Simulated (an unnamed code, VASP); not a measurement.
## Two plane-wave programs on BIr

INCAR

```
PREC = Accurate
ENCUT = 500
EDIFF = 1E-7
ISMEAR = -1
SIGMA = 0.05
LREAL = F
LASPH = T
NELM = 200
ALGO = Normal
ISIF = 3
LWAVE = F
LCHARG = F
LMAXMIX = 4
LDAU = T
LDAUTYPE = 2
LDAUL = -1 2
LDAUU = 0 2
LDAUJ = 0 0
LDAUPRINT = 1
GGA = CA
IBRION = 2
NSW = 60
EDIFFG = -0.01
GGA_COMPAT = F
NELMIN = 4
```

KPOINTS

```
Automatic mesh
0
Gamma
  10 10 10
```

File POSCAR:

```
BIr
1.0
    2.7359300000      0.0000000000      0.0000000000
    0.0000000000      2.7359300000      0.0000000000
    0.0000000000      0.0000000000      2.7359300000
B Ir
1 1
Direct
    0.5000000000      0.5000000000      0.5000000000
    0.0000000000      0.0000000000      0.0000000000
```

Contents of input.yaml:

```yaml
crystal:
  lattice:
    - [2.73593, 0.0, 0.0]
    - [0.0, 2.73593, 0.0]
    - [0.0, 0.0, 2.73593]
  atoms:
    - { symbol: B, position: [0.5, 0.5, 0.5] }
    - { symbol: Ir, position: [0.0, 0.0, 0.0] }
hamiltonian:
  xc: lda
  pseudopotentials: { kind: paw }
  hubbard: { sites: [{ species: Ir, l: d, u_eff: 2.0 }] }
kpoints:
  mp_grid: { grid: [10, 10, 10] }
scf:
  occupations: { method: fermi_dirac, width: 0.05 }
output:
  forces: true
  stress: true
  eigenvalues: true
  write_density: true
  write_potential: true
  elf: true
  volumetric_format: npy
relax:
  f_tol: 0.01
  max_steps: 40
  cell: { stress_tol: 0.05 }
```

Alike in both runs: task relaxation of cell and atoms; functional LDA; k mesh 10 × 10 × 10; occupations fermi-dirac, width 0.05 eV; no spin polarisation; Hubbard terms Ir d U = 2.0 eV.

```csv
,VASP,unnamed code
version,VASP 6.6.1,unnamed code
potentials or method,"VASP PAW LDA potentials, release 64 (B, Ir)",unnamed-code PAW
plane-wave cutoff (eV),500,420
valence electrons in the cell,12,20
```

|  | VASP | unnamed code | unnamed code less VASP |
| --- | --- | --- | --- |
| gap on the k mesh at the Fermi level, each at its own relaxed structure (eV) | none | none | - |
| relaxed volume (Å³/atom) | 9.73 | 9.84 | +0.114 |
| relaxed length of the cell vector where the two differ most in proportion (Å) | 2.690 | 2.700 | +0.0105 |

LDA's correlation is that of Perdew and Zunger in VASP and of Perdew and Wang (1992) in the unnamed code. The programs project onto different local orbitals, so the same U acts differently, and such runs can settle in different states. A gap of «none» marks a metal or a gap that the smearing closes. VASP's potentials hold 12 valence electrons a cell and the unnamed code's 20, so a difference there can come from the potentials and not from the codes.

Spin-orbit coupling is off throughout. Noted on the unnamed code's run: the plane-wave basis is chosen anew once the cell has moved, so the energies of steps on either side of that aren't comparable.

How long it took:

- unnamed code: 4.7 s of wall time on 2 threads of an Arm Neoverse V2, started by `dft run input.yaml --threads 2 --pin off --max-ram 5632MiB --backend cpu --events-out ev --progress --plain --runs-dir out`.

Each time is that of a single run on a shared host, so it is rough. The unnamed code's time covers its whole relaxation, of 5 steps. The unnamed code was a development build.
